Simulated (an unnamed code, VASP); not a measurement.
**One calculation of BaO, two programs**

```
CELL_PARAMETERS angstrom
0.00000 2.79035 2.79035
2.79035 0.00000 2.79035
2.79035 2.79035 0.00000
ATOMIC_POSITIONS crystal
Ba 0.50000 0.50000 0.50000
O 0.00000 0.00000 0.00000
```

Alike in both runs: task single point; functional r2SCAN; k mesh 8 × 8 × 8; occupations gaussian, width 0.05 eV; no spin polarisation.

```csv
,VASP,unnamed code
version,VASP 6.6.1,unnamed code
potentials or method,"VASP PAW PBE potentials, release 64 (Ba_sv, O_h)","scalar-relativistic, plane waves, PAW"
plane-wave cutoff (eV),1480,500
valence electrons in the cell,16,16
```

```csv
,VASP,unnamed code,unnamed code less VASP
gap on the k mesh at the Fermi level (eV),2.39,2.44,+0.055
least direct gap on the mesh (eV),2.39,2.44,+0.055
pressure (GPa),0.1,-1.4,-1.50
```

VASP's potentials were made for PBE, not for r2SCAN.

Spin-orbit coupling is off throughout.

Time and hardware:

- unnamed code: 0.64 s of wall time on 2 threads of an AMD EPYC 9R45 (Zen 5), started by `dft run input.yaml --threads 2 --pin off --max-ram 2662MiB --backend cpu --events-out ev --progress --plain --runs-dir out`.

Each run was timed once on a host shared with other jobs, which can slow it. A run may also have computed things that aren't shown. The unnamed code was a development build. These times show the scale of the cost.
